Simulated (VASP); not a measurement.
# Sc (Fm-3m) in VASP: single point with PBEsol

Aim: the single point of Sc with PBEsol.

Everything below comes from runs of VASP 6.6.1. Logs are shortened: lines on timing, memory, paths and dates and some standing lists are left out, and cuts for length are marked.

### Step 1. The cell of the first run

It takes space group Fm-3m (No. 225, cubic). Conventional cell: a = 5.464 Å, b = 5.464 Å, c = 5.464 Å, α = 90.00°, β = 90.00°, γ = 90.00°. Sc (site symmetry m-3m) has 12 Sc at 3.86 Å within 5.1 Å.

This isn't the form of Sc at room conditions, which is hcp.

### Step 2. Single point, PBEsol

INCAR reads:

```
SYSTEM = Sc
  PREC = Accurate
  ENCUT = 500
  EDIFF = 1E-6
  ISMEAR = -1
  SIGMA = 0.1
  LREAL = .False.
  LASPH = .True.
  NELM = 120
  ALGO = Normal
  ISIF = 2
  LWAVE = .False.
  LCHARG = .False.
  GGA = PS
  NBANDS = 12
  GGA_COMPAT = .False.
```

KPOINTS reads:

```
regular mesh
0
Gamma
  9 9 9
  0 0 0
```

POSCAR reads:

```
Sc
1.0
    0.0000000000      2.7320000000      2.7320000000
    2.7320000000      0.0000000000      2.7320000000
    2.7320000000      2.7320000000      0.0000000000
Sc
1
Direct
    0.0000000000      0.0000000000      0.0000000000
```

Potentials or basis: VASP PAW PBE potentials, release 64 (Sc_sv).

The run is started by

```bash
$ cat potpaw_PBE.64/Sc_sv/POTCAR > POTCAR
$ mpirun -np 1 vasp_std > vasp.out
```

OUTCAR:

```text
SYSTEM = Sc
   PREC = Accurate
   ENCUT = 500
   EDIFF = 1E-6
   ISMEAR = -1
   LREAL = .False.
   LASPH = .True.
   NELM = 120
   ISIF = 2
   GGA = PS

 ion  position               nearest neighbor table
   1  0.000  0.000  0.000-

  LATTYP: Found a face centered cubic cell.
 ALAT       =     5.4640000000

  Lattice vectors:

 A1 = (   0.0000000000,   2.7320000000,   2.7320000000)
 A2 = (   2.7320000000,   0.0000000000,   2.7320000000)
 A3 = (   2.7320000000,   2.7320000000,   0.0000000000)

Analysis of symmetry for initial positions (statically):
=====================================================================
 Subroutine PRICEL returns:
 Original cell was already a primitive cell.

 Routine SETGRP: Setting up the symmetry group for a
 face centered cubic supercell.

 Subroutine GETGRP returns: Found 48 space group operations
 (whereof 48 operations were pure point group operations)
 out of a pool of 48 trial point group operations.

The static configuration has the point symmetry O_h .

Analysis of symmetry for dynamics (positions and initial velocities):
=====================================================================
 Subroutine PRICEL returns:
 Original cell was already a primitive cell.

 Routine SETGRP: Setting up the symmetry group for a
 face centered cubic supercell.

 Subroutine GETGRP returns: Found 48 space group operations
 (whereof 48 operations were pure point group operations)
 out of a pool of 48 trial point group operations.

The dynamic configuration has the point symmetry O_h .

 Subroutine INISYM returns: Found 48 space group operations
 (whereof 48 operations are pure point group operations),
 and found     1 'primitive' translations

----------------------------------------------------------------------------------------

                                     Primitive cell

  volume of cell :      40.7823

  direct lattice vectors                    reciprocal lattice vectors
     0.000000000  2.732000000  2.732000000    -0.183016105  0.183016105  0.183016105
     2.732000000  0.000000000  2.732000000     0.183016105 -0.183016105  0.183016105
     2.732000000  2.732000000  0.000000000     0.183016105  0.183016105 -0.183016105

  length of vectors
     3.863631452  3.863631452  3.863631452     0.316993193  0.316993193  0.316993193

  position of ions in fractional coordinates (direct lattice)
     0.000000000  0.000000000  0.000000000

  ion indices of the primitive-cell ions
   primitive index   ion index
                 1           1
[... 73 lines left out ...]
   LREAL  =      F    real-space projection
   EDIFFG = 0.1E-04   stopping-criterion for IOM
   NSW    =      0    number of steps for IOM
   IBRION =     -1    ionic relax: 0-MD 1-quasi-New 2-CG
   NFREE  =      0    steps in history (QN), initial steepest desc. (CG)
   ISIF   =      2    stress and relaxation
   ISYM   =      2    0-nonsym 1-usesym 2-fastsym
   POTIM  = 0.5000    time-step for ionic-motion
   TEBEG  =    0.0;   TEEND  =   0.0 temperature during run
   PSTRESS=    0.0 pullay stress
   NELECT =      11.0000    total number of electrons
   NUPDOWN=      -1.0000    fix difference up-down
   EMIN   =  10.00;   EMAX   =-10.00  energy-range for DOS
   EFERMI =   0.00;   METHOD = LEGACY
   ISMEAR =    -1;   SIGMA  =   0.10  broadening in eV -4-tet -1-fermi 0-gaus
   EFERMI_NEDOS =   21; number of points for ismear=-14 and -15
   IALGO  =     38    algorithm
   IMIX   =      4    mixing-type and parameters
     AMIX     =   0.40;   BMIX     =  1.00
     AMIX_MAG =   1.60;   BMIX_MAG =  1.00
  volume/ion in A,a.u.               =      40.78       275.21
  Fermi-wavevector in a.u.,A,eV,Ry     =   1.057747  1.998852 15.222582  1.118828
  Thomas-Fermi vector in A             =   2.193031
   LORBIT       =      0    0 simple, 1 ext, 2 COOP (PROOUT), +10 PAW based schemes
   GGA     = PS    functional components
   LHFCALC =     F    Hartree Fock is set to
   AEXX    =    0.0000 exact exchange contribution
   IVDW    =     0    specifies the selected vdW correction
   LEPSILON=     F    determine dielectric tensor
   LRPA    =     F    only Hartree local field effects (RPA)
 non-spin polarized calculation
  energy-cutoff  :      500.00
  volume of cell :       40.78
 maximum number of plane-waves:      1049
   NGX = 15   NGY = 15   NGZ = 15

 number of electron      11.0000005 magnetization

 Free energy of the ion-electron system (eV)
  ---------------------------------------------------
  ext. energy  EPLUGINS =         0.00000000
  ---------------------------------------------------
  free energy    TOTEN  =        -5.67531244 eV

  energy without entropy =       -5.57337455  energy(sigma->0) =       -5.62434349

 E-fermi :   1.2273     XC(G=0):  -8.1233

 val. band max:        1.2139999785   @ k =   0.4444   0.1111   0.0000
 cond. band min:       1.2355008463   @ k =   0.3333   0.3333   0.0000
 fundamental gap:      0.0215008678
 Fermi energy:         1.2272663326

 k-point     1 :       0.0000    0.0000    0.0000
  band No.  band energies     occupation
      1     -49.2614      2.00000
      2     -27.8833      2.00000
      3     -27.8833      2.00000
      4     -27.8833      2.00000
      5      -2.8700      2.00000
      6       2.1042      0.00031
      7       2.1042      0.00031
      8       2.1042      0.00031
      9       2.7776      0.00000
     10       2.7776      0.00000
     11      11.2668      0.00000
     12      12.6270      0.00000
[... 331 lines left out ...]
 k-point    24 :       0.4444    0.4444    0.0000
  band No.  band energies     occupation
      1     -49.2542      2.00000
      2     -27.9393      2.00000
      3     -27.9057      2.00000
      4     -27.9057      2.00000
      5       0.2810      1.99984
      6       1.0171      1.78208
      7       2.0253      0.00068
      8       3.1944      0.00000
      9       3.2562      0.00000
     10       3.2562      0.00000
     11       5.9906      0.00000
     12       7.3625      0.00000

 [... further k-points ...]
[... 5 lines left out ...]
  --------------------------------------------------------------------------------------
  -------------------------------------------------------------------------------------
  Total       -2.9085481     -2.9085481     -2.9085481      0.0000000      0.0000000      0.0000000
  in kB     -114.2654031   -114.2654031   -114.2654031      0.0000000      0.0000000      0.0000000
  external PRESSURE =    -114.2654031 kB  Pullay stress =       0.0000000 kB

 VOLUME and BASIS-vectors are now :
 -----------------------------------------------------------------------------
  energy-cutoff  :      500.00
  volume of cell :       40.78
      direct lattice vectors                 reciprocal lattice vectors
     0.000000000  2.732000000  2.732000000    -0.183016105  0.183016105  0.183016105
     2.732000000  0.000000000  2.732000000     0.183016105 -0.183016105  0.183016105
     2.732000000  2.732000000  0.000000000     0.183016105  0.183016105 -0.183016105

 POSITION                                       TOTAL-FORCE (eV/Angst)
 -----------------------------------------------------------------------------------
      0.00000      0.00000      0.00000         0.000000     -0.000000     -0.000000
 -----------------------------------------------------------------------------------
    total drift:                               -0.000000     -0.000000     -0.000000

  FREE ENERGIE OF THE ION-ELECTRON SYSTEM (eV)
  ---------------------------------------------------
  free  energy   TOTEN  =        -5.6753124365 eV

  energy  without entropy=       -5.5733745505  energy(sigma->0) =       -5.62434349
```

Run time: 10 s. Hardware: 1 thread of Intel Xeon Platinum 8375C at 2.90GHz (Ice Lake), shared host; peak memory 0.16 GiB.

Results:

* Free energy: -5.6753 eV
* Pressure: -11.4 GPa
* Band gap on the k mesh: zero (an odd number of electrons rules out a gap without spin polarisation)

Levels at points of the mesh, in eV from the Fermi level:
```tsv
k point	band 1	band 2	band 3	band 4	band 5	band 6	band 7	band 8	band 9	band 10
(0.00, 0.00, 0.00)	-50.49	-29.11	-29.11	-29.11	-4.10	0.88	0.88	0.88	1.55	1.55
```

Caveat: the cell stands under tension; the PAW data sets were made with another functional, which shifts forces and pressure a little.
